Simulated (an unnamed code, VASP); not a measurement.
## GaN in VASP and in the unnamed code

Contents of POSCAR:

```
GaN
1.0
    0.0000000000      2.2831557297      2.2831557297
    2.2831557297      0.0000000000      2.2831557297
    2.2831557297      2.2831557297      0.0000000000
Ga N
1 1
Direct
    0.0000000000      0.0000000000      0.0000000000
    0.7500000000      0.7500000000      0.7500000000
```

INCAR.step1

```
SYSTEM = GaN
  ALGO = Normal
  EDIFF = 1E-5
  ENCUT = 1460
  GGA = PE
  GGA_COMPAT = .False.
  ISMEAR = 0
  LASPH = .True.
  LCHARG = .False.
  LREAL = .False.
  LWAVE = .True.
  NBANDS = 16
  NELM = 120
  PREC = Accurate
  SIGMA = 0.01
```

File INCAR.step2:

```
SYSTEM = GaN
  ALGO = Normal
  EDIFF = 1E-6
  ENCUT = 1460
  GGA_COMPAT = .False.
  ISIF = 2
  ISMEAR = 0
  ISTART = 1
  LASPH = .True.
  LCHARG = .True.
  LELF = .True.
  LMIXTAU = .True.
  LREAL = .False.
  LVHAR = .True.
  LWAVE = .False.
  METAGGA = R2SCAN
  NBANDS = 16
  NELM = 120
  PREC = Accurate
  SIGMA = 0.01
```

Contents of KPOINTS:

```
k-points
0
Gamma
  8 8 8
  0 0 0
```

Input for the unnamed code:

```yaml
crystal:
  lattice:
    - [0.0, 2.2831557296681733, 2.2831557296681733]
    - [2.2831557296681733, 0.0, 2.2831557296681733]
    - [2.2831557296681733, 2.2831557296681733, 0.0]
  atoms:
    - { symbol: Ga, position: [0.0, 0.0, 0.0] }
    - { symbol: "N", position: [0.75, 0.75, 0.75] }
basis:
  ecutwfc: 600.0
kpoints:
  mp_grid:
    grid: [8, 8, 8]
hamiltonian:
  xc: r2scan
  pseudopotentials:
    kind: paw
scf:
  occupations:
    method: fixed
output:
  stress: true
```

Alike in both runs: task single point; functional r2SCAN; k mesh 8 × 8 × 8; no spin polarisation.

|  | VASP | unnamed code |
| --- | --- | --- |
| version | VASP 6.6.1 | unnamed code |
| potentials or method | VASP PAW PBE potentials, release 64 (Ga_d, N_h), cutoff 1460 eV | plane waves, PAW |
| occupations | gaussian, width 0.01 eV | fixed |
| valence electrons in the cell | 18 | 18 |

|  | VASP | unnamed code | unnamed code less VASP |
| --- | --- | --- | --- |
| pressure (GPa) | -7.1 | -8.1 | -0.98 |

VASP's potentials were made for PBE, not for r2SCAN.
